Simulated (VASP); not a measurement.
Here is a VASP 6.6.1 calculation.

INCAR

```
SYSTEM = Sr
PREC = Accurate
ENCUT = 520
EDIFF = 1E-6
ISMEAR = 0
SIGMA = 0.1
LREAL = .FALSE.
LASPH = .TRUE.
NELM = 100
ALGO = Normal
ISIF = 2
LWAVE = .FALSE.
LCHARG = .FALSE.
NBANDS = 11
```

File KPOINTS:

```
regular mesh
0
G
  12 12 12
  0 0 0
```

The input POSCAR:

```
Sr
1.0
   -2.3829262500      2.3829262500      2.3829262500
    2.3829262500     -2.3829262500      2.3829262500
    2.3829262500      2.3829262500     -2.3829262500
Sr
1
Direct
    0.0000000000      0.0000000000      0.0000000000
```

Potentials or basis: VASP PAW LDA potentials, release 64 (Sr_sv).

Command:

```bash
$ cat potpaw_LDA.64/Sr_sv/POTCAR > POTCAR
$ mpirun -np 1 vasp_std > vasp.out
```

**Question.** Estimate the band gap on the k mesh.

**Answer.** Zero (bands 5 and 6 overlap by 0.52 eV).

**Question.** What does it give for the pressure?

**Answer.** -1.4 GPa.

Caveat: the cell differs from its parent crystal (strained).

Time and hardware: the LDA single point behind this needed 13 s of wall time on one MPI rank of Intel Xeon Platinum 8488C (Sapphire Rapids). The host was shared, so the time is rough.
